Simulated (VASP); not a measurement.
## W: single point with PBEsol

Crystal: W.

```
CELL_PARAMETERS angstrom
-1.88750 1.88791 1.33391
1.88791 -1.88750 1.33391
3.17912 3.17912 -1.33316
ATOMIC_POSITIONS crystal
W 0.00006 0.99994 0.00000
W 0.74994 0.25006 0.50000
```

```json
{
 "Program": "VASP 6.6.1",
 "Task": "single point",
 "Functional": "PBEsol",
 "Potentials or basis": "VASP PAW PBE potentials, release 64 (W_sv)",
 "Cutoff": "500 eV",
 "k mesh": "22 × 22 × 12",
 "Occupations": "fermi-dirac, width 0.1 eV",
 "Spin": "no spin polarisation",
 "Dipole correction": "no",
 "Further INCAR settings": "ALGO = Normal; EDIFF = 1e-06; NBANDS = 21"
}
```

| Item | Value |
| --- | --- |
| Pressure | 0.6 GPa |
| Band gap on the k mesh | zero (bands 14 and 15 overlap by 1.30 eV) |

Levels at points of the mesh, in eV from the Fermi level:
```tsv
k point	band 11	band 12	band 13	band 14	band 15	band 16	band 17	band 18
(0.00, 0.00, 0.00)	-2.37	-2.03	-0.71	0.70	0.86	1.20	1.37	2.93
(0.50, 0.00, 0.00)	-4.35	-1.86	-0.79	-0.18	2.24	3.10	3.90	4.75
(0.50, 0.50, 0.00)	-2.74	-2.73	-2.40	-2.39	3.18	3.19	4.74	4.74
(0.00, 0.00, 0.50)	-2.02	-2.02	-1.62	-1.62	0.80	0.80	1.83	1.83
(0.50, 0.00, 0.50)	-4.34	-1.86	-0.79	-0.18	2.24	3.09	3.90	4.75
(0.50, 0.50, 0.50)	-3.49	-3.49	0.61	0.61	2.38	2.38	4.71	4.71
```

It took 19 min on 1 thread of Intel Xeon 8259CL, with other jobs on the host, peak memory 0.79 GiB.

Caveat: the PAW data sets were made with another functional, which shifts forces and pressure a little; spin-orbit coupling is left out, which moves the levels of the heavy elements.
